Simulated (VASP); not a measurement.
Runs of VASP 6.6.1 on KBr. The structure is that of space group F-43m (No. 216), or close to it. The cells are those of the table. 

```csv
task,level,potentials or basis,cell,cutoff (eV),smearing,gap on the mesh (eV),pressure (GPa),relaxed volume (Å³/atom)
single point,LDA,"VASP PAW LDA potentials, release 64 (K_sv, Br)","a = 5.037 Å, angles 60.0°, 2 atoms",520,fermi-dirac 0.02 eV,(b),0.1,-
relaxation of cell and atoms,PBE,"VASP PAW PBE potentials, release 64 (K_sv, Br)","relaxed from a = 4.960 Å, angles 60.0°, 2 atoms",600,fermi-dirac 0.02 eV,4.23,0.0,51.67
relaxation of cell and atoms,PBEsol,"VASP PAW PBE potentials, release 64 (K_sv, Br)","relaxed from a = 5.263 Å, angles 60.0°, 2 atoms",600,fermi-dirac 0.02 eV,4.33,0.0,(a)
single point,PBE,"VASP PAW PBE potentials, release 64 (K_sv, Br)","a = 5.263 Å, angles 60.0°, 2 atoms",520,fermi-dirac 0.02 eV,4.23,0.0,-
single point,PBEsol,"VASP PAW PBE potentials, release 64 (K_sv, Br)","a = 5.164 Å, angles 60.0°, 2 atoms",520,fermi-dirac 0.02 eV,4.34,0.1,-
single point,r2SCAN,"VASP PAW PBE potentials, release 64 (K_sv, Br)","a = 5.216 Å, angles 60.0°, 2 atoms",520,gaussian 0.01 eV,4.84,0.0,-
single point,PBE,"VASP PAW PBE potentials, release 64 (K_sv, Br)","a = 5.216 Å, angles 60.0°, 2 atoms",520,fermi-dirac 0.02 eV,4.28,0.3,-
single point,r2SCAN,"VASP PAW PBE potentials, release 64 (K_sv, Br)","a = 5.216 Å, angles 60.0°, 2 atoms",520,fermi-dirac 0.02 eV,4.84,0.0,-
```

Alike in all rows: no spin polarisation; k mesh 6 × 6 × 6.

Problem. Estimate the missing entries.

Solution. (a) 49.06; (b) 4.14.

Caveats: the structure was generated, so it needn't be the stable form of KBr; the PAW data sets were made with another functional, which shifts forces and pressure a little (at least some runs); the volume moved by over 15 % at a fixed basis, so the end points are rough (at least some runs).

A k mesh can miss the band edges, and the runs leave out spin-orbit coupling on Br.

Wall-clock times with 2 atoms in the input: LDA single point, 26 s; PBE single point (2 runs), 31 to 34 s each; PBEsol single point, 42 s; PBEsol cell relaxation, 90 s; PBE cell relaxation, 2.2 min; r2SCAN single point (2 runs), 2.2 to 2.3 min each. They ran on one MPI rank of Intel Xeon 6975P-C (Granite Rapids). Launch command: `mpirun -np 1 vasp_std > vasp.out`. The times give a sense of scale, and aren't a controlled comparison. The hosts were shared, so the times are rough.
